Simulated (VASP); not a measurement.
A run of VASP 6.6.1:

INCAR

```
SYSTEM = Ag2HCl2
PREC = Accurate
ENCUT = 520
EDIFF = 1E-6
ISMEAR = 0
SIGMA = 0.05
LREAL = .False.
LASPH = .True.
NELM = 150
ALGO = Normal
ISIF = 2
LWAVE = .False.
LCHARG = .True.
ISPIN = 2
MAGMOM = 0 0 0 0 1
LORBIT = 11
LMAXMIX = 4
LDIPOL = .True.
IDIPOL = 3
DIPOL = 0.5 0.5 0.307
GGA = PE
IVDW = 12
LELF = .True.
LVHAR = .True.
LVACPOTAV = .True.
NBANDS = 30
```

Contents of KPOINTS:

```
regular mesh
0
Gamma
  7 7 1
  0 0 0
```

Contents of POSCAR:

```
Ag2HCl2
1.0
    3.8966246593      0.0000000000      0.0000000000
    0.0000000000      3.8966246593      0.0000000000
    0.0000000000      0.0000000000     20.1478735173
Ag Cl H
2 2 1
Direct
    0.0000000000      0.0000000000      0.1985321179
    0.5000000000      0.5000000000      0.3337564577
    0.5000000000      0.5000000000      0.1985321179
    0.0000000000      0.0000000000      0.3398807081
    0.2500000000      0.3750000000      0.4639632817
```

Potentials or basis: VASP PAW PBE potentials, release 64 (Ag, Cl, H).

Run with:

```console
$ cat potpaw_PBE.64/Ag/POTCAR potpaw_PBE.64/Cl/POTCAR potpaw_PBE.64/H/POTCAR > POTCAR
$ mpirun -np 1 vasp_std > vasp.out
```

Hardware: 1 thread of Intel Xeon 8481C (shared host).

How long does it take, and how much memory?

Wall time 20 min on 1 thread of Intel Xeon 8481C, with other jobs on the host, peak memory 0.69 GiB. Counts: scf iterations 29, k points 25.
